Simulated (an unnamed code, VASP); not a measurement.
# SrAl2Os: VASP beside the unnamed code

```
Sr Al Os
1.0
     3.53182    0.00000    0.00000
    -1.76591    3.05865    0.00000
     0.00000    0.00000    9.59591
Sr Al Os
1 2 1
Direct
  0.33333 0.66667 0.50000
  0.00000 0.00000 0.79757
  0.00000 0.00000 0.20243
  0.33333 0.66667 0.00000
```

Alike in both runs: task single point; functional PBE; k mesh 6 × 6 × 2; occupations gaussian, width 0.1 eV; no spin polarisation.

|  | VASP | unnamed code |
| --- | --- | --- |
| version | VASP 6.6.1 | unnamed code |
| potentials or method | VASP PAW PBE potentials, release 64 (Sr_sv, Al, Os) | scalar-relativistic, plane waves, PAW |
| plane-wave cutoff (eV) | 520 | 420 |
| valence electrons in the cell | 24 | 32 |

The unnamed code gave:

* gap on the k mesh at the Fermi level (eV): none
* pressure (GPa): -12.2
* traceless stress, the component that is largest in VASP (GPa): -3.31
* rms of the force components (eV/Å): 0.720

Question: What did VASP give for the same quantities?

Answer: gap on the k mesh at the Fermi level (eV): none; pressure (GPa): -12.2; traceless stress, the component that is largest in VASP (GPa): -3.40; rms of the force components (eV/Å): 0.728.

Atom by atom the forces differ by 0.009 eV/Å (rms over components). A gap of «none» marks a metal or a gap that the smearing closes. The functional is the same, so the differences come from potentials, cutoffs and numerics. VASP's potentials hold 24 valence electrons a cell and the unnamed code's 32, so a difference there can come from the potentials and not from the codes.

Neither program's run includes spin-orbit coupling.

Time and hardware:

- unnamed code: 3.2 s of wall time on 1 thread of an Arm Neoverse V1, started by `dft run input.yaml --threads 1 --pin off --max-ram 2048MiB --backend cpu --events-out ev --progress --plain --runs-dir out`.

Each run was timed once on a host shared with other jobs, which can slow it. A time includes anything else that the run computed. The unnamed code was a development build.
